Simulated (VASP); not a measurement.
# ZrS2 (P-3m1) in VASP: notebook

The runs below take ZrS2 through single point, with PBE.

All numbers are computed with VASP 6.6.1; they aren't measurements. Logs are shortened: lines on timing, memory, paths and dates and some standing lists are left out, and cuts for length are marked.

## Step 1: The cell of the first run

The structure is trigonal, space group P-3m1 (No. 164). Conventional cell: a = 3.685 Å, b = 3.685 Å, c = 6.758 Å, α = 90.00°, β = 90.00°, γ = 120.00°. Within 3.4 Å of Zr (site symmetry -3m) lie 6 S at 2.57 Å. S (site symmetry 3m) has 3 Zr at 2.57 Å within 3.4 Å.

## Step 2: Single point, PBE

INCAR reads:

```
PREC = Accurate
ENCUT = 500
EDIFF = 1E-6
ISMEAR = 0
SIGMA = 0.01
LREAL = Auto
LASPH = T
NELM = 120
ALGO = Normal
ISIF = 2
LWAVE = F
LCHARG = F
GGA = PE
NBANDS = 168
GGA_COMPAT = F
```

KPOINTS reads:

```
Automatic mesh
0
Gamma
  2 2 2
  0.5 0.5 0.5
```

POSCAR reads:

```
ZrS2
1.0
   -7.3704169265      0.0000000001     -6.7579067240
    3.6852084633      6.3829682948     -6.7579067240
    3.6852084632     -6.3829682949     -6.7579067240
Zr S
12 24
Direct
    0.8333333333      0.3333333333      0.8333333333
    0.5000000000      1.0000000000      0.5000000000
    0.6666666667      0.1666666667      0.1666666667
    0.1666666667      0.1666666667      0.6666666667
    0.6666666667      0.6666666667      0.6666666667
    0.3333333333      0.3333333333      0.3333333333
    0.0000000000      0.0000000000      0.0000000000
    0.8333333333      0.8333333333      0.3333333333
    0.5000000000      0.5000000000      0.0000000000
    0.3333333333      0.8333333333      0.8333333333
    1.0000000000      0.5000000000      0.5000000000
    0.1666666667      0.6666666667      0.1666666667
    0.4047721460      0.2381054793      0.5714388127
    0.0714388127      0.9047721460      0.2381054793
    0.2381054793      0.0714388127      0.9047721460
    0.7381054793      0.0714388127      0.4047721460
    0.2381054793      0.5714388127      0.4047721460
    0.9047721460      0.2381054793      0.0714388127
    0.5714388127      0.9047721460      0.7381054793
    0.4047721460      0.7381054793      0.0714388127
    0.0714388127      0.4047721460      0.7381054793
    0.9047721460      0.7381054793      0.5714388127
    0.5714388127      0.4047721460      0.2381054793
    0.7381054793      0.5714388127      0.9047721460
    0.7618945207      0.4285611873      0.5952278540
    0.4285611873      0.0952278540      0.2618945207
    0.5952278540      0.2618945207      0.9285611873
    0.0952278540      0.2618945207      0.4285611873
    0.5952278540      0.7618945207      0.4285611873
    0.2618945207      0.4285611873      0.0952278540
    0.9285611873      0.0952278540      0.7618945207
    0.7618945207      0.9285611873      0.0952278540
    0.4285611873      0.5952278540      0.7618945207
    0.2618945207      0.9285611873      0.5952278540
    0.9285611873      0.5952278540      0.2618945207
    0.0952278540      0.7618945207      0.9285611873
```

Potentials or basis: VASP PAW PBE potentials, release 64 (Zr_sv, S).

Run with:

```bash
$ cat potpaw_PBE.64/Zr_sv/POTCAR potpaw_PBE.64/S/POTCAR > POTCAR
$ mpirun -np 1 vasp_std > vasp.out
```

OUTCAR:

```text
PREC = Accurate
   ENCUT = 500
   EDIFF = 1E-6
   ISMEAR = 0
   LREAL = Auto
   LASPH = T
   NELM = 120
   ISIF = 2
   GGA = PE

 ion  position               nearest neighbor table
   1  0.833  0.333  0.833-  31 2.57  25 2.57  27 2.57  24 2.57  18 2.57  21 2.57   5 3.69   7 3.69
                             4 3.69   9 3.69   3 3.69  11 3.69
   2  0.500  0.000  0.500-  13 2.57  29 2.57  26 2.57  19 2.57  16 2.57  34 2.57   5 3.69   6 3.69
                             4 3.69   8 3.69   3 3.69  10 3.69
   3  0.667  0.167  0.167-  23 2.57  16 2.57  18 2.57  32 2.57  27 2.57  26 2.57   8 3.69   9 3.69
                             6 3.69   7 3.69   1 3.69   2 3.69
   4  0.167  0.167  0.667-  21 2.57  15 2.57  13 2.57  34 2.57  28 2.57  31 2.57  10 3.69  11 3.69
                             1 3.69   2 3.69   6 3.69   7 3.69
   5  0.667  0.667  0.667-  19 2.57  24 2.57  22 2.57  25 2.57  29 2.57  33 2.57   1 3.69   2 3.69
                            10 3.69  11 3.69   8 3.69   9 3.69
   6  0.333  0.333  0.333-  26 2.57  30 2.57  28 2.57  17 2.57  13 2.57  23 2.57  12 3.69   2 3.69
                            11 3.69   3 3.69   4 3.69   9 3.69
   7  0.000  0.000  0.000-  18 2.57  36 2.57  31 2.57  14 2.57  32 2.57  15 2.57   1 3.69  12 3.69
                            10 3.69   3 3.69   4 3.69   8 3.69
   8  0.833  0.833  0.333-  35 2.57  32 2.57  29 2.57  16 2.57  22 2.57  14 2.57   3 3.69  11 3.69
                             2 3.69  12 3.69   5 3.69   7 3.69
   9  0.500  0.500  0.000-  20 2.57  27 2.57  23 2.57  33 2.57  30 2.57  24 2.57   3 3.69  10 3.69
                             1 3.69  12 3.69   5 3.69   6 3.69
  10  0.333  0.833  0.833-  33 2.57  34 2.57  36 2.57  15 2.57  20 2.57  19 2.57   4 3.69   9 3.69
                             7 3.69   5 3.69  12 3.69   2 3.69
  11  0.000  0.500  0.500-  22 2.57  28 2.57  21 2.57  35 2.57  17 2.57  25 2.57   4 3.69   8 3.69
                             6 3.69   5 3.69   1 3.69  12 3.69
  12  0.167  0.667  0.167-  14 2.57  17 2.57  20 2.57  30 2.57  36 2.57  35 2.57   6 3.69   7 3.69
                             8 3.69   9 3.69  10 3.69  11 3.69
  13  0.405  0.238  0.571-   4 2.57   2 2.57   6 2.57
  14  0.071  0.905  0.238-  12 2.57   7 2.57   8 2.57
  15  0.238  0.071  0.905-   4 2.57   7 2.57  10 2.57
  16  0.738  0.071  0.405-   3 2.57   2 2.57   8 2.57
  17  0.238  0.571  0.405-  12 2.57  11 2.57   6 2.57
  18  0.905  0.238  0.071-   3 2.57   7 2.57   1 2.57
[... 16 lines left out ...]
  35  0.929  0.595  0.262-   8 2.57  11 2.57  12 2.57
  36  0.095  0.762  0.929-  10 2.57   7 2.57  12 2.57

  LATTYP: Found a trigonal (rhomboedric) cell.
 ALAT       =     9.9996174407
 COS(alpha) =     0.1850919660

  Lattice vectors:

 A1 = (  -7.3704169265,   0.0000000001,  -6.7579067240)
 A2 = (   3.6852084633,   6.3829682948,  -6.7579067240)
 A3 = (   3.6852084632,  -6.3829682949,  -6.7579067240)

Analysis of symmetry for initial positions (statically):
=====================================================================
 Subroutine PRICEL returns following result:

  LATTYP: Found a hexagonal cell.
 ALAT       =     3.6852084632
 C/A-ratio  =     1.8337922516

  Lattice vectors:

 A1 = (  -1.8426042317,  -3.1914841474,  -0.0000000007)
 A2 = (  -1.8426042316,   3.1914841475,  -0.0000000007)
 A3 = (  -0.0000000000,   0.0000000000,  -6.7579067254)

  12 primitive cells build up your supercell.

 Routine SETGRP: Setting up the symmetry group for a
 trigonal (rhombohedral) supercell.

 Subroutine GETGRP returns: Found  6 space group operations
 (whereof  6 operations were pure point group operations)
 out of a pool of 12 trial point group operations.

The static configuration has the point symmetry S_6 .

Analysis of symmetry for dynamics (positions and initial velocities):
=====================================================================
 Subroutine PRICEL returns following result:

  LATTYP: Found a hexagonal cell.
 ALAT       =     3.6852084632
 C/A-ratio  =     1.8337922516

  Lattice vectors:

 A1 = (  -1.8426042317,  -3.1914841474,  -0.0000000007)
 A2 = (  -1.8426042316,   3.1914841475,  -0.0000000007)
 A3 = (  -0.0000000000,   0.0000000000,  -6.7579067254)

  12 primitive cells build up your supercell.

 Routine SETGRP: Setting up the symmetry group for a
 trigonal (rhombohedral) supercell.

 Subroutine GETGRP returns: Found  6 space group operations
 (whereof  6 operations were pure point group operations)
 out of a pool of 12 trial point group operations.

The dynamic configuration has the point symmetry S_6 .

 Subroutine INISYM returns: Found  6 space group operations
 (whereof  6 operations are pure point group operations),
 and found    12 'primitive' translations

----------------------------------------------------------------------------------------

                                     Primitive cell

  volume of cell :      79.4817

  direct lattice vectors                    reciprocal lattice vectors
    -1.842604232 -3.191484147 -0.000000001    -0.271355070 -0.156666923  0.000000000
    -1.842604232  3.191484147 -0.000000001    -0.271355070  0.156666923  0.000000000
    -0.000000000  0.000000000 -6.757906725     0.000000000 -0.000000000 -0.147974815

  length of vectors
     3.685208463  3.685208463  6.757906725     0.313333845  0.313333845  0.147974815

  position of ions in fractional coordinates (direct lattice)
     1.000000000  1.000000000  0.999999999
     0.333333333  0.666666667  0.214316438
     0.666666667  0.333333333  0.785683561

  ion indices of the primitive-cell ions
   primitive index   ion index
                 1           1
                 2          24
                 3          31

----------------------------------------------------------------------------------------

 KPOINTS: Automatic mesh

Automatic generation of k-mesh.
 Grid dimensions read from file:
 generate k-points for:    2    2    2

 Generating k-lattice:

  Cartesian coordinates                     Fractional coordinates (reciprocal lattice)
    -0.045225845  0.000000000 -0.024662469     0.500000000  0.000000000 -0.000000000
     0.022612922  0.039166731 -0.024662469     0.000000000  0.500000000  0.000000000
     0.022612922 -0.039166731 -0.024662469     0.000000000  0.000000000  0.500000000

  Length of vectors
     0.051513245  0.051513245  0.051513245

  Shift w.r.t. Gamma in fractional coordinates (k-lattice)
     0.500000000  0.500000000  0.500000000

 Subroutine IBZKPT returns following result:
 ===========================================

 Found      2 irreducible k-points:

 Following reciprocal coordinates:
            Coordinates               Weight
  0.250000  0.250000  0.250000      2.000000
 -0.250000  0.250000  0.250000      6.000000
   k-points           NKPTS =      2   k-points in BZ     NKDIM =      2   number of bands    NBANDS=    168
   number of dos      NEDOS =    301   number of ions     NIONS =     36
   total plane-waves  NPLWV = 512000
   dimension x,y,z NGX =    80 NGY =   80 NGZ =   80
   dimension x,y,z NGXF=   160 NGYF=  160 NGZF=  160
   ions per type =              12  24
   NGX,Y,Z   is equivalent  to a cutoff of  13.30, 13.30, 13.30 a.u.
   NGXF,Y,Z  is equivalent  to a cutoff of  26.60, 26.60, 26.60 a.u.
 SYSTEM =  unknown system
   PREC   = accura    normal or accurate (medium, high low for compatibility)
   ISTART =      0    job   : 0-new  1-cont  2-samecut
   ICHARG =      2    charge: 1-file 2-atom 10-const
   ISPIN  =      1    spin polarized calculation?
   LNONCOLLINEAR =      F non collinear calculations
   LSORBIT =      F    spin-orbit coupling
   LASPH  =      T    aspherical Exc in radial PAW
   ENCUT  =  500.0 eV  36.75 Ry    6.06 a.u.  18.23 18.23 18.23*2*pi/ulx,y,z
   NELM   =    120;   NELMIN=  2; NELMDL= -5     # of ELM steps
   EDIFF  = 0.1E-05   stopping-criterion for ELM
   LREAL  =      T    real-space projection
   EDIFFG = 0.1E-04   stopping-criterion for IOM
   NSW    =      0    number of steps for IOM
   IBRION =     -1    ionic relax: 0-MD 1-quasi-New 2-CG
   NFREE  =      0    steps in history (QN), initial steepest desc. (CG)
   ISIF   =      2    stress and relaxation
   ISYM   =      2    0-nonsym 1-usesym 2-fastsym
   POTIM  = 0.5000    time-step for ionic-motion
   TEBEG  =    0.0;   TEEND  =   0.0 temperature during run
   PSTRESS=    0.0 pullay stress
   NELECT =     288.0000    total number of electrons
   NUPDOWN=      -1.0000    fix difference up-down
   EMIN   =  10.00;   EMAX   =-10.00  energy-range for DOS
   EFERMI =   0.00;   METHOD = LEGACY
   ISMEAR =     0;   SIGMA  =   0.01  broadening in eV -4-tet -1-fermi 0-gaus
   EFERMI_NEDOS =   21; number of points for ismear=-14 and -15
   IALGO  =     38    algorithm
   IMIX   =      4    mixing-type and parameters
     AMIX     =   0.40;   BMIX     =  1.00
     AMIX_MAG =   1.60;   BMIX_MAG =  1.00
  volume/ion in A,a.u.               =      26.49       178.79
  Fermi-wavevector in a.u.,A,eV,Ry     =   1.098305  2.075495 16.412350  1.206274
  Thomas-Fermi vector in A             =   2.234680
   LORBIT       =      0    0 simple, 1 ext, 2 COOP (PROOUT), +10 PAW based schemes
   GGA     = PE    functional components
   LHFCALC =     F    Hartree Fock is set to
   AEXX    =    0.0000 exact exchange contribution
   IVDW    =     0    specifies the selected vdW correction
   LEPSILON=     F    determine dielectric tensor
   LRPA    =     F    only Hartree local field effects (RPA)
 non-spin polarized calculation
 Gauss-broadening in eV      SIGMA  =   0.01
  energy-cutoff  :      500.00
  volume of cell :      953.78
 maximum number of plane-waves:     24220
 NGX is ok and might be reduce to    80
   NGX = 37   NGY = 37   NGZ = 37

 number of electron     288.0000000 magnetization

 Free energy of the ion-electron system (eV)
  ---------------------------------------------------
  ext. energy  EPLUGINS =         0.00000000
  ---------------------------------------------------
  free energy    TOTEN  =      -257.32317599 eV

  energy without entropy =     -257.32317599  energy(sigma->0) =     -257.32317599

 E-fermi :   3.0851     XC(G=0):  -8.6434

 val. band max:        2.9257927363   @ k =   0.2500   0.2500   0.2500
 cond. band min:       4.1275353540   @ k =   0.2500   0.2500   0.2500
 fundamental gap:      1.2017426177
 Fermi energy:         3.0850707999

 k-point     1 :       0.2500    0.2500    0.2500
  band No.  band energies     occupation
      1     -45.9602      2.00000
      2     -45.9491      2.00000
      3     -45.9491      2.00000
      4     -45.9491      2.00000
      5     -45.9491      2.00000
      6     -45.9491      2.00000
[... 148 lines left out ...]
    155       5.0830      0.00000
    156       5.2564      0.00000

 k-point     2 :      -0.2500    0.2500    0.2500
  band No.  band energies     occupation
      1     -45.9568      2.00000
      2     -45.9568      2.00000
      3     -45.9513      2.00000
      4     -45.9513      2.00000
      5     -45.9447      2.00000
      6     -45.9447      2.00000
[... 148 lines left out ...]
    155       4.9545      0.00000
    156       4.9622      0.00000
 [bands above 156 left out]

------------------------ aborting loop because EDIFF is reached ----------------------------------------

  FORCE on cell =-STRESS in cart. coord.  units (eV):
  Direction    XX          YY          ZZ          XY          YZ          ZX
  --------------------------------------------------------------------------------------
  -------------------------------------------------------------------------------------
  Total       -0.2645601     -0.2645601      0.0563287     -0.0000000      0.0000000      0.0000000
  in kB       -0.4444129     -0.4444129      0.0946221     -0.0000001      0.0000000      0.0000000
  external PRESSURE =      -0.2647346 kB  Pullay stress =       0.0000000 kB

 VOLUME and BASIS-vectors are now :
 -----------------------------------------------------------------------------
  energy-cutoff  :      500.00
  volume of cell :      953.78
      direct lattice vectors                 reciprocal lattice vectors
    -7.370416926  0.000000000 -6.757906724    -0.090451690  0.000000000 -0.049324938
     3.685208463  6.382968295 -6.757906724     0.045225845  0.078333461 -0.049324938
     3.685208463 -6.382968295 -6.757906724     0.045225845 -0.078333461 -0.049324938

 POSITION                                       TOTAL-FORCE (eV/Angst)
 -----------------------------------------------------------------------------------
     -1.84260     -3.19148    -13.51581        -0.000000      0.000000      0.000000
     -1.84260     -3.19148     -6.75791        -0.000000      0.000000      0.000000
     -3.68521      0.00000     -6.75791        -0.000000      0.000000      0.000000
      1.84260     -3.19148     -6.75791        -0.000000     -0.000000      0.000000
      0.00000      0.00000    -13.51581        -0.000000     -0.000000      0.000000
      0.00000      0.00000     -6.75791        -0.000000     -0.000000      0.000000
[... 28 lines left out ...]
     -3.68521      2.12766    -12.06748        -0.000000      0.000000      0.011010
      5.52781     -1.06383    -12.06748        -0.000000      0.000000      0.011010
 -----------------------------------------------------------------------------------
    total drift:                               -0.000000      0.000000      0.000000

  FREE ENERGIE OF THE ION-ELECTRON SYSTEM (eV)
  ---------------------------------------------------
  free  energy   TOTEN  =      -257.3231759932 eV

  energy  without entropy=     -257.3231759932  energy(sigma->0) =     -257.32317599
```

Run time: 12 min. Hardware: 1 thread of Intel Xeon Platinum 8259CL at 2.50GHz (Skylake/Cascade Lake), shared host; peak memory 1 GiB.

Results:

| Item | Value |
| --- | --- |
| Free energy | -257.3232 eV |
| Pressure | 0.0 GPa |
| Largest force | 0.011 eV/Å |
| Band gap on the k mesh | 1.20 eV |

Forces on the atoms (eV/Å):
```
Zr   0.000  0.000  0.000
Zr   0.000  0.000  0.000
Zr   0.000  0.000  0.000
Zr   0.000  0.000  0.000
Zr   0.000  0.000  0.000
Zr   0.000  0.000  0.000
Zr   0.000  0.000  0.000
Zr   0.000  0.000  0.000
Zr   0.000  0.000  0.000
Zr   0.000  0.000  0.000
Zr   0.000  0.000  0.000
Zr   0.000  0.000  0.000
S    0.000  0.000 -0.011
S    0.000  0.000 -0.011
S    0.000  0.000 -0.011
S    0.000  0.000 -0.011
S    0.000  0.000 -0.011
S    0.000  0.000 -0.011
S    0.000  0.000 -0.011
S    0.000  0.000 -0.011
S    0.000  0.000 -0.011
S    0.000  0.000 -0.011
S    0.000  0.000 -0.011
S    0.000  0.000 -0.011
S    0.000  0.000  0.011
S    0.000  0.000  0.011
S    0.000  0.000  0.011
S    0.000  0.000  0.011
S    0.000  0.000  0.011
S    0.000  0.000  0.011
S    0.000  0.000  0.011
S    0.000  0.000  0.011
S    0.000  0.000  0.011
S    0.000  0.000  0.011
S    0.000  0.000  0.011
S    0.000  0.000  0.011
```

Caveat: a shifted mesh leaves out Γ, where band edges can lie. A k mesh can miss the band edges.

(Continued in part 2 of 2.)
